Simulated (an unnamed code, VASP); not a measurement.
# Two plane-wave programs on Ge3Pt2

Contents of POSCAR:

```
Ge3Pt2
1.0
   16.3835897700      0.0000000000      0.0000000000
    0.0000000000      3.4687399300      0.0000000000
    0.0000000000      0.0000000000      6.2048443800
Ge Pt
12 8
Direct
    0.4292133600      0.2500000000      0.9374875500
    0.7319602100      0.2500000000      0.8402067700
    0.5707866400      0.7500000000      0.0625124500
    0.9292133600      0.2500000000      0.5625124500
    0.3884986300      0.7500000000      0.4114818100
    0.6115013700      0.2500000000      0.5885181900
    0.0707866400      0.7500000000      0.4374875500
    0.7680397900      0.7500000000      0.3402067700
    0.2680397900      0.7500000000      0.1597932300
    0.2319602100      0.2500000000      0.6597932300
    0.8884986300      0.7500000000      0.0885181900
    0.1115013700      0.2500000000      0.9114818100
    0.6707388400      0.2500000000      0.2080392800
    0.9931930100      0.2500000000      0.1964551200
    0.1707388400      0.2500000000      0.2919607200
    0.5068069900      0.7500000000      0.6964551200
    0.4931930100      0.2500000000      0.3035448800
    0.8292611600      0.7500000000      0.7080392800
    0.3292611600      0.7500000000      0.7919607200
    0.0068069900      0.7500000000      0.8035448800
```

Contents of INCAR.step1:

```
ALGO     = Normal         # electronic algorithm
EDIFF    = 1E-4           # SCF threshold, eV
ENCUT    = 520            # plane-wave cutoff, eV
GGA      = PE             # functional
ISMEAR   = 0              # smearing method
KPAR     = 4            
LASPH    = T              # aspherical terms in the spheres
LCHARG   = F              # write CHGCAR
LREAL    = Auto         
LWAVE    = T              # write WAVECAR
NBANDS   = 140            # bands
NELM     = 80             # most SCF steps
PREC     = Accurate       # precision mode
SIGMA    = 0.1            # smearing width, eV
```

INCAR.step2

```
ALGO     = Normal         # electronic algorithm
EDIFF    = 1E-7           # SCF threshold, eV
ENCUT    = 520            # plane-wave cutoff, eV
ISIF     = 2              # what is computed and relaxed
ISMEAR   = 0              # smearing method
ISTART   = 1            
KPAR     = 4            
LASPH    = T              # aspherical terms in the spheres
LCHARG   = F              # write CHGCAR
LMIXTAU  = T            
LREAL    = Auto         
LWAVE    = F              # write WAVECAR
METAGGA  = R2SCAN         # meta-GGA
NBANDS   = 140            # bands
NELM     = 80             # most SCF steps
PREC     = Accurate       # precision mode
SIGMA    = 0.1            # smearing width, eV
```

Contents of KPOINTS:

```
k-points
0
Gamma
  1 6 4
```

Input for the unnamed code:

```yaml
crystal:
  lattice:
    - [16.38358977, 0.0, 0.0]
    - [0.0, 3.46873993, 0.0]
    - [0.0, 0.0, 6.20484438]
  atoms:
    - { symbol: Ge, position: [0.42921336, 0.25, 0.93748755] }
    - { symbol: Ge, position: [0.73196021, 0.25, 0.84020677] }
    - { symbol: Ge, position: [0.57078664, 0.75, 0.06251245] }
    - { symbol: Ge, position: [0.92921336, 0.25, 0.56251245] }
    - { symbol: Ge, position: [0.38849863, 0.75, 0.41148181] }
    - { symbol: Ge, position: [0.61150137, 0.25, 0.58851819] }
    - { symbol: Ge, position: [0.07078664, 0.75, 0.43748755] }
    - { symbol: Ge, position: [0.76803979, 0.75, 0.34020677] }
    - { symbol: Ge, position: [0.26803979, 0.75, 0.15979323] }
    - { symbol: Ge, position: [0.23196021, 0.25, 0.65979323] }
    - { symbol: Ge, position: [0.88849863, 0.75, 0.08851819] }
    - { symbol: Ge, position: [0.11150137, 0.25, 0.91148181] }
    - { symbol: Pt, position: [0.67073884, 0.25, 0.20803928] }
    - { symbol: Pt, position: [0.99319301, 0.25, 0.19645512] }
    - { symbol: Pt, position: [0.17073884, 0.25, 0.29196072] }
    - { symbol: Pt, position: [0.50680699, 0.75, 0.69645512] }
    - { symbol: Pt, position: [0.49319301, 0.25, 0.30354488] }
    - { symbol: Pt, position: [0.82926116, 0.75, 0.70803928] }
    - { symbol: Pt, position: [0.32926116, 0.75, 0.79196072] }
    - { symbol: Pt, position: [0.00680699, 0.75, 0.80354488] }
basis:
  ecutwfc: 500
kpoints:
  mp_grid: { grid: [1, 6, 4] }
hamiltonian:
  xc: r2scan
scf:
  occupations: { method: gaussian, width: 0.1 }
output:
  forces: true
  stress: true
  eigenvalues: true
```

Alike in both runs: task single point; functional r2SCAN; k mesh 1 × 6 × 4; occupations gaussian, width 0.1 eV; no spin polarisation.

|  | VASP | unnamed code |
| --- | --- | --- |
| version | VASP 6.6.1 | unnamed code |
| potentials or method | VASP PAW PBE potentials, release 64 (Ge_d, Pt) | scalar-relativistic, plane waves, PAW |
| plane-wave cutoff (eV) | 520 | 500 |
| valence electrons in the cell | 248 | 312 |

The unnamed code gave:

| Quantity | Value |
| --- | --- |
| gap on the k mesh at the Fermi level (eV) | none |
| pressure (GPa) | 0.0 |
| traceless stress, the component that is largest in VASP (GPa) | 0.13 |
| rms of the force components (eV/Å) | 0.049 |

Q: Which values does VASP return?

A: gap on the k mesh at the Fermi level (eV): none; pressure (GPa): 0.0; traceless stress, the component that is largest in VASP (GPa): 0.15; rms of the force components (eV/Å): 0.050.

VASP's potentials were made for PBE, not for r2SCAN. Atom by atom the forces differ by 0.005 eV/Å (rms over components). A gap of «none» marks a metal or a gap that the smearing closes. With one functional, cell and mesh, what is left measures potentials, basis and numerics. VASP's potentials hold 248 valence electrons a cell and the unnamed code's 312, so a difference there can come from the potentials and not from the codes.

The k mesh is coarse, so the values compare programs but aren't converged. Spin-orbit coupling is off throughout.

Time and hardware:

- unnamed code: 19 s of wall time on 4 threads of an Intel Xeon Platinum 8488C (Sapphire Rapids), started by `dft run input.yaml --threads 4 --pin off --max-ram 10240MiB --backend cpu --events-out ev --progress --plain --runs-dir out`.

Each time is that of a single run on a host shared with other jobs, which can slow it. A time includes anything else that the run computed. The unnamed code was a development build. These times show the scale of the cost.
